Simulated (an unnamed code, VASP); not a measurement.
# One calculation of SnSe, two programs

File POSCAR:

```
SnSe
1.0
    4.1575119741      0.0000000000      0.0000000000
    0.0000000000      4.1575119741      0.0000000000
    0.0000000000      0.0000000000     10.6601534985
Sn Se
2 2
Direct
    0.5000000000      0.0000000000      0.3713940256
    0.0000000000      0.5000000000      0.6286059744
    0.5000000000      0.0000000000      0.6150878817
    0.0000000000      0.5000000000      0.3849121183
```

Contents of INCAR.step1:

```
ALGO     = Normal         # electronic algorithm
EDIFF    = 1E-4           # SCF threshold, eV
ENCUT    = 520            # plane-wave cutoff, eV
GGA      = PE             # functional
ISMEAR   = 0              # smearing method
LASPH    = T              # aspherical terms in the spheres
LCHARG   = F              # write CHGCAR
LREAL    = F              # projectors in reciprocal space
LWAVE    = T              # write WAVECAR
NBANDS   = 28             # bands
NELM     = 60             # most SCF steps
PREC     = Accurate       # precision mode
SIGMA    = 0.05           # smearing width, eV
```

INCAR.step2

```
ALGO     = Normal         # electronic algorithm
EDIFF    = 1E-6           # SCF threshold, eV
ENCUT    = 520            # plane-wave cutoff, eV
ISIF     = 2              # what is computed and relaxed
ISMEAR   = 0              # smearing method
ISTART   = 1            
LASPH    = T              # aspherical terms in the spheres
LCHARG   = F              # write CHGCAR
LMIXTAU  = T            
LREAL    = F              # projectors in reciprocal space
LWAVE    = F              # write WAVECAR
METAGGA  = R2SCAN         # meta-GGA
NBANDS   = 28             # bands
NELM     = 60             # most SCF steps
PREC     = Accurate       # precision mode
SIGMA    = 0.05           # smearing width, eV
```

The input KPOINTS:

```
k-points
0
Gamma
  6 6 4
```

Input for the unnamed code:

```yaml
crystal:
  lattice:
    - [4.1575119741, 0.0, 0.0]
    - [0.0, 4.1575119741, 0.0]
    - [0.0, 0.0, 10.6601534985]
  atoms:
    - { symbol: Sn, position: [0.5, 0.0, 0.3713940256] }
    - { symbol: Sn, position: [0.0, 0.5, 0.6286059744] }
    - { symbol: Se, position: [0.5, 0.0, 0.6150878817] }
    - { symbol: Se, position: [0.0, 0.5, 0.3849121183] }
basis:
  ecutwfc: 500
kpoints:
  mp_grid: { grid: [6, 6, 4] }
hamiltonian:
  xc: r2scan
scf:
  occupations: { method: gaussian, width: 0.05 }
output:
  forces: true
  stress: true
  eigenvalues: true
```

Change from the starting cell: strain -0.030 along x and y, -0.030 along z, atoms carried along.

Alike in both runs: task single point; functional r2SCAN; k mesh 6 × 6 × 4; occupations gaussian, width 0.05 eV; no spin polarisation.

```csv
,VASP,unnamed code
version,VASP 6.6.1,unnamed code
potentials or method,"VASP PAW PBE potentials, release 64 (Sn_d, Se)","scalar-relativistic, plane waves, PAW"
plane-wave cutoff (eV),520,500
valence electrons in the cell,40,60
```

|  | VASP | unnamed code | unnamed code less VASP |
| --- | --- | --- | --- |
| gap on the k mesh at the Fermi level (eV) | 1.48 | 1.49 | +0.007 |
| least direct gap on the mesh (eV) | 1.64 | 1.65 | +0.009 |
| rms of the force components (eV/Å) | 0.391 | 0.381 | -0.0109 |

VASP's potentials were made for PBE, not for r2SCAN. Atom by atom the forces differ by 0.011 eV/Å (rms over components). VASP's potentials hold 40 valence electrons a cell and the unnamed code's 60, so a difference there can come from the potentials and not from the codes.

Cost of the runs:

- unnamed code: 25 s of wall time on 2 threads of an Intel Xeon at 2.5 GHz (Skylake/Cascade Lake), started by `dft run input.yaml --threads 2 --pin off --max-ram 5120MiB --backend cpu --events-out ev --progress --plain --runs-dir out`.

Each time is that of a single run on a host shared with other jobs, which can slow it. A time includes anything else that the run computed. The unnamed code was a development build.
